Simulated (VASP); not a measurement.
# Ho2Sb2N (Immm) in VASP: notebook

Ho2Sb2N is run at these levels: PBE; tasks: single point.

Program: VASP 6.6.1. These are calculated values, not measurements. Logs are shortened: lines on timing, memory, paths and dates and some standing lists are left out, and cuts for length are marked.

**1. The cell of the first run**

The structure is orthorhombic, space group Immm (No. 71). The conventional cell has a = 3.343 Å, b = 7.789 Å, c = 8.929 Å, α = 90.00°, β = 90.00°, γ = 90.00°. Ho (site symmetry m2m) has 2 N at 2.29 Å within 3.0 Å. Within 4.0 Å of Sb (site symmetry mm2) lie 3 Sb at 3.07 to 3.34 Å and 6 Ho at 3.25 to 3.32 Å and 2 N at 3.37 Å. N (site symmetry mmm) has 4 Ho at 2.29 Å within 3.0 Å.

**2. Single point, PBE**

INCAR reads:

```
SYSTEM = Ho2Sb2N
ALGO = Normal
EDIFF = 1E-6
ENCUT = 600
GGA = PE
GGA_COMPAT = .FALSE.
ISIF = 2
ISMEAR = 0
LASPH = .TRUE.
LCHARG = .FALSE.
LMAXMIX = 6
LREAL = .FALSE.
LWAVE = .FALSE.
NBANDS = 24
NELM = 200
PREC = Accurate
SIGMA = 0.1
```

KPOINTS reads:

```
k-points
0
G
  10 10 10
  0 0 0
```

POSCAR reads:

```
Ho2Sb2N
1.0
   -1.6714656925      3.8946257524      4.4642752145
    1.6714656925     -3.8946257524      4.4642752145
    1.6714656925      3.8946257524     -4.4642752145
Ho Sb N
2 2 1
Direct
    0.7994121799      0.5000000000      0.2994121799
    0.2005878201      0.5000000000      0.7005878201
    0.3282156744      0.8282156744      0.5000000000
    0.6717843256      0.1717843256      0.5000000000
    0.0000000000      0.0000000000      0.0000000000
```

Potentials or basis: VASP PAW PBE potentials, release 64 (Ho_3, Sb, N), 4f in core.

Run with:

```
> cat potpaw_PBE.64/Ho_3/POTCAR potpaw_PBE.64/Sb/POTCAR potpaw_PBE.64/N/POTCAR > POTCAR
> mpirun -np 1 vasp_std > vasp.out
```

OUTCAR:

```text
SYSTEM = Ho2Sb2N
   EDIFF = 1E-6
   ENCUT = 600
   GGA = PE
   ISIF = 2
   ISMEAR = 0
   LASPH = .TRUE.
   LREAL = .FALSE.
   NELM = 200
   PREC = Accurate

 ion  position               nearest neighbor table
   1  0.799  0.500  0.299-   5 2.29   5 2.29   2 3.12   3 3.25   4 3.25   4 3.25   3 3.25   4 3.32
                             3 3.32
   2  0.201  0.500  0.701-   5 2.29   5 2.29   1 3.12   4 3.25   3 3.25   3 3.25   4 3.25   3 3.32
                             4 3.32
   3  0.328  0.828  0.500-   4 3.07   2 3.25   1 3.25   1 3.25   2 3.25   2 3.32   1 3.32
   4  0.672  0.172  0.500-   3 3.07   2 3.25   1 3.25   1 3.25   2 3.25   2 3.32   1 3.32
   5  0.000  0.000  0.000-   2 2.29   1 2.29   2 2.29   1 2.29

  LATTYP: Found a body centered orthorhombic cell.
 ALAT       =     3.3429313850
 B/A-ratio  =     2.3300662226
 C/A-ratio  =     2.6708745711

  Lattice vectors:

 A1 = (  -1.6714656925,   3.8946257524,   4.4642752145)
 A2 = (   1.6714656925,  -3.8946257524,   4.4642752145)
 A3 = (   1.6714656925,   3.8946257524,  -4.4642752145)

Analysis of symmetry for initial positions (statically):
=====================================================================
 Subroutine PRICEL returns:
 Original cell was already a primitive cell.

 Routine SETGRP: Setting up the symmetry group for a
 body centered orthorhombic supercell.

 Subroutine GETGRP returns: Found  8 space group operations
 (whereof  8 operations were pure point group operations)
 out of a pool of  8 trial point group operations.

The static configuration has the point symmetry D_2h.

Analysis of symmetry for dynamics (positions and initial velocities):
=====================================================================
 Subroutine PRICEL returns:
 Original cell was already a primitive cell.

 Routine SETGRP: Setting up the symmetry group for a
 body centered orthorhombic supercell.

 Subroutine GETGRP returns: Found  8 space group operations
 (whereof  8 operations were pure point group operations)
 out of a pool of  8 trial point group operations.

The dynamic configuration has the point symmetry D_2h.

 Subroutine INISYM returns: Found  8 space group operations
 (whereof  8 operations are pure point group operations),
 and found     1 'primitive' translations

----------------------------------------------------------------------------------------

                                     Primitive cell

  volume of cell :     116.2450

  direct lattice vectors                    reciprocal lattice vectors
    -1.671465692  3.894625752  4.464275214     0.000000000  0.128382040  0.112000263
     1.671465692 -3.894625752  4.464275214     0.299138656  0.000000000  0.112000263
     1.671465692  3.894625752 -4.464275214     0.299138656  0.128382040  0.000000000

  length of vectors
     6.155620237  6.155620237  6.155620237     0.170370206  0.319418212  0.325524014

  position of ions in fractional coordinates (direct lattice)
     0.799412180  0.500000000  0.299412180
     0.200587820  0.500000000  0.700587820
     0.328215674  0.828215674  0.500000000
     0.671784326  0.171784326  0.500000000
     0.000000000  0.000000000  0.000000000

  ion indices of the primitive-cell ions
   primitive index   ion index
                 1           1
                 2           2
                 3           3
                 4           4
                 5           5

----------------------------------------------------------------------------------------

 KPOINTS: k-points

Automatic generation of k-mesh.
 Grid dimensions read from file:
 generate k-points for:   10   10   10

 Generating k-lattice:

  Cartesian coordinates                     Fractional coordinates (reciprocal lattice)
     0.000000000  0.012838204  0.011200026     0.100000000  0.000000000 -0.000000000
     0.029913866  0.000000000  0.011200026     0.000000000  0.100000000  0.000000000
     0.029913866  0.012838204  0.000000000    -0.000000000  0.000000000  0.100000000

  Length of vectors
     0.017037021  0.031941821  0.032552401

  Shift w.r.t. Gamma in fractional coordinates (k-lattice)
     0.000000000  0.000000000  0.000000000

 Subroutine IBZKPT returns following result:
 ===========================================

 Found    171 irreducible k-points:

 Following reciprocal coordinates:
            Coordinates               Weight
  0.000000  0.000000  0.000000      1.000000
  0.100000  0.000000  0.000000      4.000000
  0.200000  0.000000  0.000000      4.000000
  0.300000  0.000000  0.000000      4.000000
  0.400000 -0.000000  0.000000      4.000000
  0.500000  0.000000 -0.000000      2.000000
[... 16 lines left out ...]
 -0.400000  0.200000 -0.000000      8.000000
 -0.300000  0.200000  0.000000      8.000000
 [... further k-points ...]
   k-points           NKPTS =    171   k-points in BZ     NKDIM =    171   number of bands    NBANDS=     24
   number of dos      NEDOS =    301   number of ions     NIONS =      5
   total plane-waves  NPLWV = 125000
   dimension x,y,z NGX =    50 NGY =   50 NGZ =   50
   dimension x,y,z NGXF=   100 NGYF=  100 NGZF=  100
   ions per type =               2   2   1
   NGX,Y,Z   is equivalent  to a cutoff of  13.50, 13.50, 13.50 a.u.
   NGXF,Y,Z  is equivalent  to a cutoff of  27.01, 27.01, 27.01 a.u.
 SYSTEM =  Ho2Sb2N
   PREC   = accura    normal or accurate (medium, high low for compatibility)
   ISTART =      0    job   : 0-new  1-cont  2-samecut
   ICHARG =      2    charge: 1-file 2-atom 10-const
   ISPIN  =      1    spin polarized calculation?
   LNONCOLLINEAR =      F non collinear calculations
   LSORBIT =      F    spin-orbit coupling
   LASPH  =      T    aspherical Exc in radial PAW
   ENCUT  =  600.0 eV  44.10 Ry    6.64 a.u.  12.29 12.29 12.29*2*pi/ulx,y,z
   NELM   =    200;   NELMIN=  2; NELMDL= -5     # of ELM steps
   EDIFF  = 0.1E-05   stopping-criterion for ELM
   LREAL  =      F    real-space projection
   EDIFFG = 0.1E-04   stopping-criterion for IOM
   NSW    =      0    number of steps for IOM
   IBRION =     -1    ionic relax: 0-MD 1-quasi-New 2-CG
   NFREE  =      0    steps in history (QN), initial steepest desc. (CG)
   ISIF   =      2    stress and relaxation
   ISYM   =      2    0-nonsym 1-usesym 2-fastsym
   POTIM  = 0.5000    time-step for ionic-motion
   TEBEG  =    0.0;   TEEND  =   0.0 temperature during run
   PSTRESS=    0.0 pullay stress
   NELECT =      33.0000    total number of electrons
   NUPDOWN=      -1.0000    fix difference up-down
   EMIN   =  10.00;   EMAX   =-10.00  energy-range for DOS
   EFERMI =   0.00;   METHOD = LEGACY
   ISMEAR =     0;   SIGMA  =   0.10  broadening in eV -4-tet -1-fermi 0-gaus
   EFERMI_NEDOS =   21; number of points for ismear=-14 and -15
   IALGO  =     38    algorithm
   IMIX   =      4    mixing-type and parameters
     AMIX     =   0.40;   BMIX     =  1.00
     AMIX_MAG =   1.60;   BMIX_MAG =  1.00
  volume/ion in A,a.u.               =      23.25       156.89
  Fermi-wavevector in a.u.,A,eV,Ry     =   1.075940  2.033232 15.750745  1.157647
  Thomas-Fermi vector in A             =   2.211811
   LORBIT       =      0    0 simple, 1 ext, 2 COOP (PROOUT), +10 PAW based schemes
   GGA     = PE    functional components
   LHFCALC =     F    Hartree Fock is set to
   AEXX    =    0.0000 exact exchange contribution
   IVDW    =     0    specifies the selected vdW correction
   LEPSILON=     F    determine dielectric tensor
   LRPA    =     F    only Hartree local field effects (RPA)
 non-spin polarized calculation
 Gauss-broadening in eV      SIGMA  =   0.10
  energy-cutoff  :      600.00
  volume of cell :      116.24
 maximum number of plane-waves:      3906
 NGX is ok and might be reduce to    50
   NGX = 25   NGY = 25   NGZ = 25

 number of electron      33.0000001 magnetization

 Free energy of the ion-electron system (eV)
  ---------------------------------------------------
  ext. energy  EPLUGINS =         0.00000000
  ---------------------------------------------------
  free energy    TOTEN  =       -30.15413735 eV

  energy without entropy =      -30.14300789  energy(sigma->0) =      -30.14857262

 E-fermi :   5.8344     XC(G=0): -10.2659

 val. band max:        5.8324224931   @ k =   0.2000   0.1000   0.0000
 cond. band min:       5.8348735134   @ k =   0.4000  -0.4000   0.2000
 fundamental gap:      0.0024510203
 Fermi energy:         5.8344428991

 k-point     1 :       0.0000    0.0000    0.0000
  band No.  band energies     occupation
      1     -18.4553      2.00000
      2     -18.1828      2.00000
      3     -18.1379      2.00000
      4     -17.8081      2.00000
      5     -17.7499      2.00000
      6     -17.6607      2.00000
[... 16 lines left out ...]
     23       9.8716      0.00000
     24      10.2901      0.00000

 k-point     2 :       0.1000    0.0000    0.0000
  band No.  band energies     occupation
      1     -18.4539      2.00000
      2     -18.1842      2.00000
      3     -18.1368      2.00000
      4     -17.8101      2.00000
      5     -17.7499      2.00000
      6     -17.6607      2.00000
[... 16 lines left out ...]
     23       9.7863      0.00000
     24      10.2870      0.00000

 k-point     3 :       0.2000    0.0000    0.0000
  band No.  band energies     occupation
      1     -18.4503      2.00000
      2     -18.1876      2.00000
      3     -18.1343      2.00000
      4     -17.8154      2.00000
      5     -17.7499      2.00000
      6     -17.6609      2.00000
[... 16 lines left out ...]
     23       9.6600      0.00000
     24      10.4642      0.00000
[... 514 lines left out ...]
 k-point    23 :      -0.4000    0.2000   -0.0000
  band No.  band energies     occupation
      1     -18.3917      2.00000
      2     -18.1690      2.00000
      3     -18.1081      2.00000
      4     -17.9977      2.00000
      5     -17.8829      2.00000
      6     -17.7940      2.00000
[... 16 lines left out ...]
     23       9.6924      0.00000
     24       9.9513      0.00000

 k-point    24 :      -0.3000    0.2000    0.0000
  band No.  band energies     occupation
      1     -18.3945      2.00000
      2     -18.1658      2.00000
      3     -18.1104      2.00000
      4     -17.9987      2.00000
      5     -17.8825      2.00000
      6     -17.7891      2.00000
[... 16 lines left out ...]
     23       9.7388      0.00000
     24       9.9119      0.00000

 [... further k-points ...]
[... 5 lines left out ...]
  --------------------------------------------------------------------------------------
  -------------------------------------------------------------------------------------
  Total        0.4829727      0.5604951      0.1739071      0.0000000      0.0000000      0.0000000
  in kB        6.6567003      7.7251732      2.3969214      0.0000000      0.0000000      0.0000000
  external PRESSURE =       5.5929316 kB  Pullay stress =       0.0000000 kB

 VOLUME and BASIS-vectors are now :
 -----------------------------------------------------------------------------
  energy-cutoff  :      600.00
  volume of cell :      116.24
      direct lattice vectors                 reciprocal lattice vectors
    -1.671465692  3.894625752  4.464275214     0.000000000  0.128382040  0.112000263
     1.671465692 -3.894625752  4.464275214     0.299138656  0.000000000  0.112000263
     1.671465692  3.894625752 -4.464275214     0.299138656  0.128382040  0.000000000

 POSITION                                       TOTAL-FORCE (eV/Angst)
 -----------------------------------------------------------------------------------
      0.00000      2.33220      4.46428        -0.000000     -0.060776     -0.000000
      1.67147      1.56243      0.00000         0.000000      0.060776     -0.000000
      1.67147      0.00000      2.93049        -0.000000      0.000000     -0.029782
      0.00000      3.89463      1.53379         0.000000      0.000000      0.029782
      0.00000      0.00000      0.00000         0.000000      0.000000     -0.000000
 -----------------------------------------------------------------------------------
    total drift:                               -0.000000     -0.000000     -0.000000

  FREE ENERGIE OF THE ION-ELECTRON SYSTEM (eV)
  ---------------------------------------------------
  free  energy   TOTEN  =       -30.1541373505 eV

  energy  without entropy=      -30.1430078889  energy(sigma->0) =      -30.14857262
```

Wall time 18 min (1 thread of AMD EPYC 7R43 (Zen 3), shared host); peak memory 0.72 GiB.

What came out:

- Free energy: -30.1541 eV
- Pressure: 0.6 GPa
- Largest force: 0.061 eV/Å
- Band gap on the k mesh: zero (an odd number of electrons rules out a gap without spin polarisation)

Forces on the atoms (eV/Å):
```
Ho   0.000 -0.061  0.000
Ho   0.000  0.061  0.000
Sb   0.000  0.000 -0.030
Sb   0.000  0.000  0.030
N    0.000  0.000  0.000
```

Caveat: spin-orbit coupling is left out, which moves the levels of the heavy elements; the 4f electrons are frozen in the core, so they carry no moment and show no levels; the run has no spin polarisation.

**3. Single point, PBE (23.95 Å³/atom)**

This run uses another cell than the first one, of 23.95 Å³/atom.

INCAR is that of step 2.

KPOINTS is that of step 2.

POSCAR reads:

```
Ho2Sb2N
1.0
   -1.6781744290      3.9219134287      4.5485383895
    1.6781744290     -3.9219134287      4.5485383895
    1.6781744290      3.9219134287     -4.5485383895
Ho Sb N
2 2 1
Direct
    0.8006353953      0.5000000000      0.3006353953
    0.1993646047      0.5000000000      0.6993646047
    0.3307654343      0.8307654343      0.5000000000
    0.6692345657      0.1692345657      0.5000000000
    0.0000000000      0.0000000000      0.0000000000
```

Potentials or basis: VASP PAW PBE potentials, release 64 (Ho_3, Sb, N), 4f in core.

Run with:

```
> cat potpaw_PBE.64/Ho_3/POTCAR potpaw_PBE.64/Sb/POTCAR potpaw_PBE.64/N/POTCAR > POTCAR
> mpirun -np 1 vasp_std > vasp.out
```

Wall time 19 min (1 thread of AMD EPYC 7R43 (Zen 3), shared host); peak memory 0.73 GiB.

Results (log left out):

* Free energy: -30.1436 eV
* Pressure: -1.0 GPa
* Largest force: 0.053 eV/Å
* Band gap on the k mesh: zero (an odd number of electrons rules out a gap without spin polarisation)

Forces in eV/Å, atoms in the order of the input:
```
Ho   0.000 -0.053  0.000
Ho   0.000  0.053  0.000
Sb   0.000  0.000 -0.034
Sb   0.000  0.000  0.034
N    0.000  0.000  0.000
```

Stress tensor (GPa, compression positive):
```
-0.93  0.00  0.00
 0.00 -0.82  0.00
 0.00  0.00 -1.32
```

Levels at points of the mesh, in eV from the Fermi level:
| k point | band 15 | band 16 | band 17 | band 18 | band 19 | band 20 |
| --- | --- | --- | --- | --- | --- | --- |
| (0.00, 0.00, 0.00) | -1.65 | -0.15 | 1.52 | 2.25 | 2.47 | 2.51 |
| (0.50, 0.00, 0.00) | -0.76 | -0.56 | 0.66 | 1.75 | 2.21 | 2.24 |
| (0.00, 0.50, 0.00) | -2.14 | -1.81 | -1.80 | 0.73 | 2.20 | 2.68 |
| (0.50, 0.50, 0.00) | -1.95 | -1.82 | -0.45 | -0.11 | 1.91 | 2.00 |
| (0.50, 0.50, 0.50) | -1.20 | 0.01 | 1.31 | 1.87 | 2.06 | 2.53 |

Caveat: spin-orbit coupling is left out, which moves the levels of the heavy elements; the 4f electrons are frozen in the core, so they carry no moment and show no levels; the run has no spin polarisation. With open d or f shells a metallic result of PBE can be an artefact of self-interaction; +U or a hybrid may open a gap.
